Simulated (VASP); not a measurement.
# PrScO (P4/mmm) in VASP: a series of runs, part 2 of 2

VASP 6.6.1.

## Step 4: Relaxation of shape and atoms at fixed volume, PBE (18.88 Å³/atom)

This run uses another cell than the first one, of 18.88 Å³/atom.

The input, INCAR:

```
  PREC = Accurate
  ENCUT = 600
  EDIFF = 1E-7
  ISMEAR = 0
  SIGMA = 0.1
  LREAL = F
  LASPH = T
  NELM = 200
  ALGO = Normal
  ISIF = 4
  LWAVE = F
  LCHARG = F
  GGA = PE
  IBRION = 2
  NSW = 50
  EDIFFG = -0.01
  GGA_COMPAT = F
  NELMIN = 4
  LMAXMIX = 6
```

The input, KPOINTS:

```
regular mesh
0
Gamma
  10 10 8
```

The input, POSCAR:

```
PrScO
1.0
    3.6811531134      0.0000000000      0.0000000000
    0.0000000000      3.6811531134      0.0000000000
    0.0000000000      0.0000000000      4.1794317199
Pr Sc O
1 1 1
Direct
    0.0000000000      0.0000000000      0.5000000000
    0.5000000000      0.5000000000      0.0000000000
    0.5000000000      0.5000000000      0.5000000000
```

Potentials or basis: VASP PAW PBE potentials, release 64 (Pr_3, Sc_sv, O), 4f in core.

On the command line:

```console
$ cat potpaw_PBE.64/Pr_3/POTCAR potpaw_PBE.64/Sc_sv/POTCAR potpaw_PBE.64/O/POTCAR > POTCAR
$ mpirun -np 1 vasp_std > vasp.out
```

OUTCAR:

```text
PREC = Accurate
   ENCUT = 600
   EDIFF = 1E-7
   ISMEAR = 0
   LREAL = F
   LASPH = T
   NELM = 200
   ISIF = 4
   GGA = PE
   IBRION = 2
   NSW = 50
   EDIFFG = -0.01
   NELMIN = 4

 ion  position               nearest neighbor table
   1  0.000  0.000  0.500-   3 2.60   3 2.60   3 2.60   3 2.60   2 3.34   2 3.34   2 3.34   2 3.34
                             2 3.34   2 3.34   2 3.34   2 3.34
   2  0.500  0.500  0.000-   3 2.09   3 2.09   1 3.34   1 3.34   1 3.34   1 3.34   1 3.34   1 3.34
                             1 3.34   1 3.34
   3  0.500  0.500  0.500-   2 2.09   2 2.09   1 2.60   1 2.60   1 2.60   1 2.60

  LATTYP: Found a simple tetragonal cell.
 ALAT       =     3.6811531134
 C/A-ratio  =     1.1353593809

  Lattice vectors:

 A1 = (   3.6811531134,   0.0000000000,   0.0000000000)
 A2 = (   0.0000000000,   3.6811531134,   0.0000000000)
 A3 = (   0.0000000000,   0.0000000000,   4.1794317199)

Analysis of symmetry for initial positions (statically):
[... 218 lines left out ...]
  ext. energy  EPLUGINS =         0.00000000
  ---------------------------------------------------
  free energy    TOTEN  =       -21.86336972 eV

  energy without entropy =      -21.85736864  energy(sigma->0) =      -21.86036918

 E-fermi :   5.1151     XC(G=0): -10.6915

 val. band max:        5.1009318014   @ k =   0.5000   0.2000   0.3750
 cond. band min:       5.1175205629   @ k =   0.1000   0.1000   0.5000
 fundamental gap:      0.0165887616
 Fermi energy:         5.1150627157

 k-point     1 :       0.0000    0.0000    0.0000
  band No.  band energies     occupation
      1     -44.3876      2.00000
      2     -31.1193      2.00000
      3     -23.1403      2.00000
      4     -23.0091      2.00000
      5     -23.0091      2.00000
      6     -14.5315      2.00000
[... 481 lines left out ...]
      5     -23.0058      2.00000
      6     -14.9546      2.00000
[... 10 lines left out ...]
     17       7.1679      0.00000
     18       7.3913      0.00000

 [... further k-points ...]
[... 5 lines left out ...]
  --------------------------------------------------------------------------------------
  -------------------------------------------------------------------------------------
  Total        1.0500207      1.0500207      1.0098840      0.0000000      0.0000000     -0.0000000
  in kB       29.7045821     29.7045821     28.5691348      0.0000000      0.0000000     -0.0000000
  external PRESSURE =      29.3260997 kB  Pullay stress =       0.0000000 kB

 VOLUME and BASIS-vectors are now :
 -----------------------------------------------------------------------------
  energy-cutoff  :      600.00
  volume of cell :       56.64
      direct lattice vectors                 reciprocal lattice vectors
     3.664407410  0.000000000 -0.000000000     0.272895420 -0.000000000 -0.000000000
     0.000000000  3.664407410 -0.000000000    -0.000000000  0.272895420 -0.000000000
     0.000000000  0.000000000  4.217717549     0.000000000  0.000000000  0.237095061

 POSITION                                       TOTAL-FORCE (eV/Angst)
 -----------------------------------------------------------------------------------
      0.00000      0.00000      2.10886         0.000000      0.000000      0.000000
      1.83220      1.83220     -0.00000        -0.000000     -0.000000      0.000000
      1.83220      1.83220      2.10886         0.000000      0.000000      0.000000
 -----------------------------------------------------------------------------------
    total drift:                                0.000000      0.000000     -0.000000

  FREE ENERGIE OF THE ION-ELECTRON SYSTEM (eV)
  ---------------------------------------------------
  free  energy   TOTEN  =       -21.8633697217 eV

  energy  without entropy=      -21.8573686385  energy(sigma->0) =      -21.86036918

 reached required accuracy - stopping structural energy minimisation
```

CONTCAR:

```text
PrScO
   1.00000000000000
     3.6644074102099506    0.0000000000000000   -0.0000000000000000
     0.0000000000000000    3.6644074102099506   -0.0000000000000000
     0.0000000000000000    0.0000000000000000    4.2177175492977961
  Pr              Sc              O
     1     1     1
Direct
     0.0000000000000000    0.0000000000000000    0.5000000000000000
     0.5000000000000000    0.5000000000000000    0.0000000000000000
     0.5000000000000000    0.5000000000000000    0.5000000000000000

  0.00000000E+00  0.00000000E+00  0.00000000E+00
  0.00000000E+00  0.00000000E+00  0.00000000E+00
  0.00000000E+00  0.00000000E+00  0.00000000E+00
```

It took 2.6 min on 1 thread of AMD EPYC 9R14 (Zen 4), shared host; peak memory 0.27 GiB.

Results:

* Free energy: -21.8634 eV
* Energy gained by relaxing: 1.2 meV/atom
* Ionic steps: 2
* Pressure after relaxing: 2.9 GPa
* Band gap on the k mesh: zero (bands 14 and 15 overlap by 1.53 eV)

Stress tensor (GPa, compression positive):
```
2.97 0.00 0.00
0.00 2.97 0.00
0.00 0.00 2.86
```

The path:
```
step  energy change (eV)  largest force (eV/Å)  pressure (GPa)  volume (Å³)
   1              0.0000                0.0000            3.35        56.64
   2             -0.0037                0.0000            2.93        56.64
```

Final structure:
```yaml
crystal:
  lattice:
    - [3.66441, 0.00000, 0.00000]
    - [0.00000, 3.66441, 0.00000]
    - [0.00000, 0.00000, 4.21772]
  atoms:
    - { symbol: Pr, position: [0.00000, 0.00000, 0.50000] }
    - { symbol: Sc, position: [0.50000, 0.50000, 0.00000] }
    - { symbol: O, position: [0.50000, 0.50000, 0.50000] }
```

Levels at points of the mesh, in eV from the Fermi level:
```tsv
k point	band 12	band 13	band 14	band 15	band 16	band 17
(0.00, 0.00, 0.00)	-4.37	-3.57	-1.85	1.03	1.03	1.94
(0.50, 0.00, 0.00)	-4.80	-1.15	-0.45	1.11	1.78	2.02
(0.50, 0.50, 0.00)	-4.35	-1.48	-0.90	-0.90	2.63	3.01
(0.00, 0.00, 0.50)	-4.67	-1.51	-0.63	0.23	1.95	2.23
(0.50, 0.00, 0.50)	-5.96	-1.84	0.49	1.28	1.71	3.05
(0.50, 0.50, 0.50)	-4.66	-1.00	-1.00	0.50	2.51	2.51
```

Caveat: spin-orbit coupling is left out, which moves the levels of the heavy elements; the 4f electrons are frozen in the core, so they carry no moment and show no levels; the run has no spin polarisation. With open d or f shells a metallic result of PBE can be an artefact of self-interaction; +U or a hybrid may open a gap.

## Step 5: The runs side by side

| cell | gap on the mesh (eV) | pressure (GPa) |
| --- | --- | --- |
| relaxed from a = 3.586, b = 3.586, c = 4.132 Å, 3 atoms | none | 10.3 |
| relaxed from a = 3.634, b = 3.634, c = 4.157 Å, 3 atoms | none | 6.3 |
| relaxed from a = 3.681, b = 3.681, c = 4.179 Å, 3 atoms | none | 2.9 |

Alike in all rows: task relaxation of shape and atoms at fixed volume; level PBE; potentials or basis VASP PAW PBE potentials, release 64 (Pr_3, Sc_sv, O), 4f in core; no spin polarisation; k mesh 10 × 10 × 8; cutoff (eV) 600; smearing gaussian 0.1 eV.

Caveats: spin-orbit coupling is left out, which moves the levels of the heavy elements; the 4f electrons are frozen in the core, so they carry no moment and show no levels; the run has no spin polarisation.

Absolute energies hang on the potentials; compare differences alone.

The gap in the log of VASP goes by the Fermi energy; the results here count the filled bands.